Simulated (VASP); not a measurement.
Write the native input for VASP 6.6.1 that does the following.

```yaml
Task: single point
Functional: PBE
Dispersion: D3(BJ)
Potentials_or_basis: VASP PAW PBE potentials, release 64 (Mg, O)
Cutoff: 520 eV
k_mesh: 9 × 9 × 1
Occupations: gaussian, width 0.02 eV
Spin: no spin polarisation
Dipole_correction: yes
Further_INCAR_settings: ALGO = Normal; EDIFF = 1e-06; NBANDS = 11; NELMDL = -8
```

The structure of MgO lies in POSCAR:

```
MgO
1.0
    3.2990000000      0.0000000000      0.0000000000
   -1.6495000000      2.8570178071      0.0000000000
    0.0000000000      0.0000000000     28.0000000000
Mg O
1 1
Direct
    0.3333333333      0.6666666667      0.5153035714
    0.6666666667      0.3333333333      0.4846964286
```

The input as run:

INCAR

```
PREC = Accurate
ENCUT = 520
EDIFF = 1E-6
ISMEAR = 0
SIGMA = 0.02
LREAL = False
LASPH = True
NELM = 120
ALGO = Normal
ISIF = 2
LWAVE = False
LCHARG = True
LDIPOL = True
IDIPOL = 3
DIPOL = 0.5 0.5 0.500
GGA = PE
IVDW = 12
LELF = True
LVHAR = True
LVACPOTAV = True
NBANDS = 11
GGA_COMPAT = False
NELMDL = -8
```

KPOINTS

```
regular mesh
0
Gamma
  9 9 1
```

Potentials or basis: VASP PAW PBE potentials, release 64 (Mg, O).

The run is started by

```sh
$ cat potpaw_PBE.64/Mg/POTCAR potpaw_PBE.64/O/POTCAR > POTCAR
$ mpirun -np 1 vasp_std > vasp.out
```

It gave:

- Largest force: 3.994 eV/Å
- Band gap on the k mesh: 0.60 eV
- Dispersion energy per atom: -0.079 eV

Caveat: semilocal functionals underestimate gaps, and a narrow one can read as zero.

It took 2.9 min on 1 thread of Intel Xeon 8259CL, with other jobs on the host, peak memory 0.42 GiB.
